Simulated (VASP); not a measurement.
# SiAg2Br6 (P4/mmm) in VASP: single point with PBE

Aim: the single point of SiAg2Br6 with PBE.

All numbers are computed with VASP 6.6.1; they aren't measurements. Logs are shortened: lines on timing, memory, paths and dates and some standing lists are left out, and cuts for length are marked.

## (1) The cell of the first run

The structure is tetragonal, space group P4/mmm (No. 123). Conventional cell: a = 6.719 Å, b = 6.719 Å, c = 4.751 Å, α = 90.00°, β = 90.00°, γ = 90.00°. Si (site symmetry 4/mmm) has 6 Br at 2.38 Å within 3.1 Å. Within 4.4 Å of Ag (site symmetry mmm) lie 12 Br at 3.36 Å and 4 Si at 4.11 Å. Within 3.1 Å of Br (site symmetry 4/mmm) lie 2 Si at 2.38 Å. Br (site symmetry 4/mmm) has 4 Ag at 3.36 Å and 8 Br at 3.36 Å within 4.4 Å. Br (site symmetry m2m) has 1 Si at 2.38 Å within 3.1 Å.

## (2) Single point, PBE, collinear spin (atoms taken out)

The input, INCAR:

```
SYSTEM = SiAg2Br6
PREC = Accurate
ENCUT = 520
EDIFF = 1E-6
ISMEAR = 0
SIGMA = 0.1
LREAL = .FALSE.
LASPH = .TRUE.
NELM = 150
ALGO = Normal
ISIF = 2
LWAVE = .FALSE.
LCHARG = .FALSE.
ISPIN = 2
MAGMOM = 0 1 1 0 0 0 0 0 0
LORBIT = 11
LMAXMIX = 4
GGA = PE
NBANDS = 48
```

The input, KPOINTS:

```
Automatic mesh
0
G
  4 4 4
  0 0 0
```

The input, POSCAR:

```
SiAg2Br6
1.0
    6.7187449100      0.0000000000      0.0000000000
    0.0000000000      6.7187449100      0.0000000000
    0.0000000000      0.0000000000      4.7508700900
Si Ag Br
1 2 6
Direct
    0.0000000000      0.0000000000      0.0000000000
    0.5000000000      0.0000000000      0.5000000000
    0.0000000000      0.5000000000      0.5000000000
    0.0000000000      0.0000000000      0.5000000000
    0.5000000000      0.5000000000      0.5000000000
    0.2500000000      0.2500000000      0.0000000000
    0.7500000000      0.7500000000      0.0000000000
    0.2500000000      0.7500000000      0.0000000000
    0.7500000000      0.2500000000      0.0000000000
```

Potentials or basis: VASP PAW PBE potentials, release 64 (Si, Ag, Br).

Started as:

```
> cat potpaw_PBE.64/Si/POTCAR potpaw_PBE.64/Ag/POTCAR potpaw_PBE.64/Br/POTCAR > POTCAR
> mpirun -np 1 vasp_std > vasp.out
```

OUTCAR:

```text
SYSTEM = SiAg2Br6
   PREC = Accurate
   ENCUT = 520
   EDIFF = 1E-6
   ISMEAR = 0
   LREAL = .FALSE.
   LASPH = .TRUE.
   NELM = 150
   ISIF = 2
   ISPIN = 2
   LORBIT = 11
   GGA = PE

 ion  position               nearest neighbor table
   1  0.000  0.000  0.000-   6 2.38   7 2.38   8 2.38   9 2.38   4 2.38   4 2.38
   2  0.500  0.000  0.500-
   3  0.000  0.500  0.500-
   4  0.000  0.000  0.500-   1 2.38   1 2.38
   5  0.500  0.500  0.500-
   6  0.250  0.250  0.000-   1 2.38
   7  0.750  0.750  0.000-   1 2.38
   8  0.250  0.750  0.000-   1 2.38
   9  0.750  0.250  0.000-   1 2.38

  LATTYP: Found a simple tetragonal cell.
 ALAT       =     6.7187449100
 C/A-ratio  =     0.7071067816

  Lattice vectors:

 A1 = (   6.7187449100,   0.0000000000,   0.0000000000)
 A2 = (   0.0000000000,   6.7187449100,   0.0000000000)
 A3 = (   0.0000000000,   0.0000000000,   4.7508700900)

Analysis of symmetry for initial positions (statically):
=====================================================================
 Subroutine PRICEL returns:
 Original cell was already a primitive cell.

 Routine SETGRP: Setting up the symmetry group for a
 simple tetragonal supercell.

 Subroutine GETGRP returns: Found 16 space group operations
 (whereof 16 operations were pure point group operations)
 out of a pool of 16 trial point group operations.

The static configuration has the point symmetry D_4h.

Analysis of symmetry for dynamics (positions and initial velocities):
=====================================================================
 Subroutine PRICEL returns:
 Original cell was already a primitive cell.

 Routine SETGRP: Setting up the symmetry group for a
 simple tetragonal supercell.

 Subroutine GETGRP returns: Found 16 space group operations
 (whereof 16 operations were pure point group operations)
 out of a pool of 16 trial point group operations.

The dynamic configuration has the point symmetry D_4h.

Analysis of structural, dynamic, and magnetic symmetry:
=====================================================================
 Subroutine PRICEL returns:
 Original cell was already a primitive cell.

 Routine SETGRP: Setting up the symmetry group for a
 simple tetragonal supercell.

 Subroutine GETGRP returns: Found 16 space group operations
 (whereof 16 operations were pure point group operations)
 out of a pool of 16 trial point group operations.

The overall configuration has the point symmetry D_4h.

 Subroutine INISYM returns: Found 16 space group operations
 (whereof 16 operations are pure point group operations),
 and found     1 'primitive' translations

----------------------------------------------------------------------------------------

                                     Primitive cell

  volume of cell :     214.4616

  direct lattice vectors                    reciprocal lattice vectors
     6.718744910  0.000000000  0.000000000     0.148837322  0.000000000  0.000000000
     0.000000000  6.718744910  0.000000000     0.000000000  0.148837322  0.000000000
     0.000000000  0.000000000  4.750870090     0.000000000  0.000000000  0.210487759

  length of vectors
     6.718744910  6.718744910  4.750870090     0.148837322  0.148837322  0.210487759

  position of ions in fractional coordinates (direct lattice)
     0.000000000  0.000000000  0.000000000
     0.500000000  0.000000000  0.500000000
     0.000000000  0.500000000  0.500000000
     0.000000000  0.000000000  0.500000000
     0.500000000  0.500000000  0.500000000
     0.250000000  0.250000000  0.000000000
     0.750000000  0.750000000  0.000000000
     0.250000000  0.750000000  0.000000000
     0.750000000  0.250000000  0.000000000

  ion indices of the primitive-cell ions
   primitive index   ion index
                 1           1
                 2           2
                 3           3
                 4           4
                 5           5
                 6           6
                 7           7
[... 52 lines left out ...]
   dimension x,y,z NGX =    50 NGY =   50 NGZ =   36
   dimension x,y,z NGXF=   100 NGYF=  100 NGZF=   72
   ions per type =               1   2   6
   NGX,Y,Z   is equivalent  to a cutoff of  12.37, 12.37, 12.60 a.u.
   NGXF,Y,Z  is equivalent  to a cutoff of  24.74, 24.74, 25.19 a.u.
 SYSTEM =  SiAg2Br6
   PREC   = accura    normal or accurate (medium, high low for compatibility)
   ISTART =      0    job   : 0-new  1-cont  2-samecut
   ICHARG =      2    charge: 1-file 2-atom 10-const
   ISPIN  =      2    spin polarized calculation?
   LNONCOLLINEAR =      F non collinear calculations
   LSORBIT =      F    spin-orbit coupling
   LASPH  =      T    aspherical Exc in radial PAW
   ENCUT  =  520.0 eV  38.22 Ry    6.18 a.u.  12.49 12.49  8.83*2*pi/ulx,y,z
   NELM   =    150;   NELMIN=  2; NELMDL= -5     # of ELM steps
   EDIFF  = 0.1E-05   stopping-criterion for ELM
   LREAL  =      F    real-space projection
   EDIFFG = 0.1E-04   stopping-criterion for IOM
   NSW    =      0    number of steps for IOM
   IBRION =     -1    ionic relax: 0-MD 1-quasi-New 2-CG
   NFREE  =      0    steps in history (QN), initial steepest desc. (CG)
   ISIF   =      2    stress and relaxation
   ISYM   =      2    0-nonsym 1-usesym 2-fastsym
   POTIM  = 0.5000    time-step for ionic-motion
   TEBEG  =    0.0;   TEEND  =   0.0 temperature during run
   PSTRESS=    0.0 pullay stress
   NELECT =      68.0000    total number of electrons
   NUPDOWN=      -1.0000    fix difference up-down
   EMIN   =  10.00;   EMAX   =-10.00  energy-range for DOS
   EFERMI =   0.00;   METHOD = LEGACY
   ISMEAR =     0;   SIGMA  =   0.10  broadening in eV -4-tet -1-fermi 0-gaus
   EFERMI_NEDOS =   21; number of points for ismear=-14 and -15
   IALGO  =     38    algorithm
   IMIX   =      4    mixing-type and parameters
     AMIX     =   0.40;   BMIX     =  1.00
     AMIX_MAG =   1.60;   BMIX_MAG =  1.00
  volume/ion in A,a.u.               =      23.83       160.81
  Fermi-wavevector in a.u.,A,eV,Ry     =   1.116335  2.109568 16.955641  1.246204
  Thomas-Fermi vector in A             =   2.252948
   LORBIT       =     11    0 simple, 1 ext, 2 COOP (PROOUT), +10 PAW based schemes
   GGA     = PE    functional components
   LHFCALC =     F    Hartree Fock is set to
   AEXX    =    0.0000 exact exchange contribution
   IVDW    =     0    specifies the selected vdW correction
   LEPSILON=     F    determine dielectric tensor
   LRPA    =     F    only Hartree local field effects (RPA)
 spin polarized calculation
 Gauss-broadening in eV      SIGMA  =   0.10
  energy-cutoff  :      520.00
  volume of cell :      214.46
 maximum number of plane-waves:      5809
 NGX is ok and might be reduce to    50

 number of electron      67.9999970 magnetization       0.0008417

 number of electron      67.9999970 magnetization      -0.0004249

 Free energy of the ion-electron system (eV)
  ---------------------------------------------------
  ext. energy  EPLUGINS =         0.00000000
  ---------------------------------------------------
  free energy    TOTEN  =       -21.14795897 eV

  energy without entropy =      -21.13737278  energy(sigma->0) =      -21.14266587

 E-fermi :   3.3820     XC(G=0):  -9.5989

 val. band max:        3.3720143383   @ k =   0.2500   0.0000   0.0000
 cond. band min:       3.4230032882   @ k =   0.5000   0.5000   0.5000
 fundamental gap:      0.0509889499
 Fermi energy:         3.3819534807

 spin component 1

 k-point     1 :       0.0000    0.0000    0.0000
  band No.  band energies     occupation
      1     -13.2619      1.00000
      2     -11.5365      1.00000
      3     -11.3989      1.00000
      4     -11.3989      1.00000
      5     -10.7566      1.00000
      6      -9.7015      1.00000
[... 871 lines left out ...]
     45      10.1869      0.00000
     46      10.3125      0.00000
 Fermi energy:         3.3819534807

 spin component 2

 k-point     1 :       0.0000    0.0000    0.0000
  band No.  band energies     occupation
      1     -13.2620      1.00000
      2     -11.5365      1.00000
      3     -11.3989      1.00000
      4     -11.3989      1.00000
      5     -10.7566      1.00000
      6      -9.7015      1.00000
[... 871 lines left out ...]
     45      10.1867      0.00000
     46      10.3123      0.00000
 [bands above 46 left out]

------------------------ aborting loop because EDIFF is reached ----------------------------------------

  FORCE on cell =-STRESS in cart. coord.  units (eV):
  Direction    XX          YY          ZZ          XY          YZ          ZX
  --------------------------------------------------------------------------------------
  -------------------------------------------------------------------------------------
  Total        4.4228749      4.4228749     11.6145917      0.0000000     -0.0000000      0.0000000
  in kB       33.0419585     33.0419585     86.7690950      0.0000000     -0.0000000      0.0000000
  external PRESSURE =      50.9510040 kB  Pullay stress =       0.0000000 kB

 VOLUME and BASIS-vectors are now :
 -----------------------------------------------------------------------------
  energy-cutoff  :      520.00
  volume of cell :      214.46
      direct lattice vectors                 reciprocal lattice vectors
     6.718744910  0.000000000  0.000000000     0.148837322  0.000000000  0.000000000
     0.000000000  6.718744910  0.000000000     0.000000000  0.148837322  0.000000000
     0.000000000  0.000000000  4.750870090     0.000000000  0.000000000  0.210487759

 POSITION                                       TOTAL-FORCE (eV/Angst)
 -----------------------------------------------------------------------------------
      0.00000      0.00000      0.00000        -0.000000      0.000000      0.000000
      3.35937      0.00000      2.37544        -0.000000      0.000000      0.000000
      0.00000      3.35937      2.37544        -0.000000      0.000000      0.000000
      0.00000      0.00000      2.37544        -0.000000      0.000000      0.000000
      3.35937      3.35937      2.37544        -0.000000      0.000000      0.000000
      1.67969      1.67969      0.00000        -0.425539     -0.425539     -0.000000
      5.03906      5.03906      0.00000         0.425539      0.425539     -0.000000
      1.67969      5.03906      0.00000        -0.425539      0.425539      0.000000
      5.03906      1.67969      0.00000         0.425539     -0.425539     -0.000000
 -----------------------------------------------------------------------------------
    total drift:                                0.000000     -0.000000      0.000000

  FREE ENERGIE OF THE ION-ELECTRON SYSTEM (eV)
  ---------------------------------------------------
  free  energy   TOTEN  =       -21.1479589707 eV

  energy  without entropy=      -21.1373727751  energy(sigma->0) =      -21.14266587

 total charge

# of ion       s       p       d       tot
------------------------------------------
    1        0.711   0.722   0.000   1.433
    2        0.130   0.068   9.381   9.579
    3        0.130   0.068   9.381   9.579
    4        1.623   3.289   0.044   4.956
    5        1.622   3.208   0.010   4.840
    6        1.632   3.208   0.031   4.871
    7        1.632   3.208   0.031   4.871
    8        1.632   3.208   0.031   4.871
    9        1.632   3.208   0.031   4.871
--------------------------------------------------
tot         10.743  20.187  18.942  49.871

 magnetization (x)

# of ion       s       p       d       tot
------------------------------------------
    1        0.000   0.000   0.000   0.000
    2       -0.000  -0.000   0.000   0.000
    3       -0.000  -0.000   0.000   0.000
    4        0.000   0.000   0.000   0.000
    5        0.000   0.000   0.000   0.000
    6        0.000   0.000   0.000   0.000
    7        0.000   0.000   0.000   0.000
    8        0.000   0.000   0.000   0.000
    9        0.000   0.000   0.000   0.000
--------------------------------------------------
tot          0.000   0.000   0.000   0.000
```

Run time: 4.8 min. Hardware: 1 thread of Intel Xeon 8481C, shared host; peak memory 0.5 GiB.

What came out:

| Item | Value |
| --- | --- |
| Free energy | -21.1480 eV |
| Pressure | 5.1 GPa |
| Largest force | 0.602 eV/Å |
| Band gap on the k mesh | zero (filled and empty bands overlap) |
| Net moment | 0.00 μB per cell |
| Valence electrons inside the program's atomic spheres | Si 1.43; Ag 9.58; Br 4.96, 4.84, 4.87 (each value once) |

Forces in eV/Å, atoms in the order of the input:
```
Si   0.000  0.000  0.000
Ag   0.000  0.000  0.000
Ag   0.000  0.000  0.000
Br   0.000  0.000  0.000
Br   0.000  0.000  0.000
Br  -0.426 -0.426  0.000
Br   0.426  0.426  0.000
Br  -0.426  0.426  0.000
Br   0.426 -0.426  0.000
```

Levels at points of the mesh, in eV from the Fermi level:
Spin up:
```csv
k point,band 31,band 32,band 33,band 34,band 35,band 36,band 37,band 38
"(0.00, 0.00, 0.00)",-1.04,-1.04,-0.37,-0.24,-0.24,0.89,2.70,5.15
"(0.50, 0.00, 0.00)",-1.09,-0.96,-0.82,-0.46,0.48,2.06,2.77,4.60
"(0.50, 0.50, 0.00)",-1.16,-0.51,-0.51,-0.10,1.27,2.82,2.82,4.49
"(0.00, 0.00, 0.50)",-0.83,-0.34,-0.10,-0.10,0.50,1.39,2.54,3.70
"(0.50, 0.00, 0.50)",-0.78,-0.78,-0.60,-0.29,1.76,2.03,2.53,2.63
"(0.50, 0.50, 0.50)",-1.45,-0.14,0.04,0.04,1.98,2.76,2.76,3.36
```
Spin down:
| k point | band 31 | band 32 | band 33 | band 34 | band 35 | band 36 | band 37 | band 38 |
| --- | --- | --- | --- | --- | --- | --- | --- | --- |
| (0.00, 0.00, 0.00) | -1.04 | -1.04 | -0.37 | -0.24 | -0.24 | 0.89 | 2.70 | 5.15 |
| (0.50, 0.00, 0.00) | -1.09 | -0.96 | -0.82 | -0.46 | 0.48 | 2.06 | 2.77 | 4.60 |
| (0.50, 0.50, 0.00) | -1.16 | -0.51 | -0.51 | -0.10 | 1.27 | 2.82 | 2.82 | 4.49 |
| (0.00, 0.00, 0.50) | -0.83 | -0.34 | -0.10 | -0.10 | 0.50 | 1.39 | 2.54 | 3.70 |
| (0.50, 0.00, 0.50) | -0.78 | -0.78 | -0.60 | -0.29 | 1.76 | 2.03 | 2.53 | 2.63 |
| (0.50, 0.50, 0.50) | -1.45 | -0.14 | 0.04 | 0.04 | 1.98 | 2.76 | 2.76 | 3.36 |

Caveat: the cell differs from its parent crystal (atoms taken out); the stress differs along the axes, from 3 to 9 GPa; semilocal functionals underestimate gaps, and a narrow one can read as zero.

The gap in the log of VASP goes by the Fermi energy; the results here count the filled bands.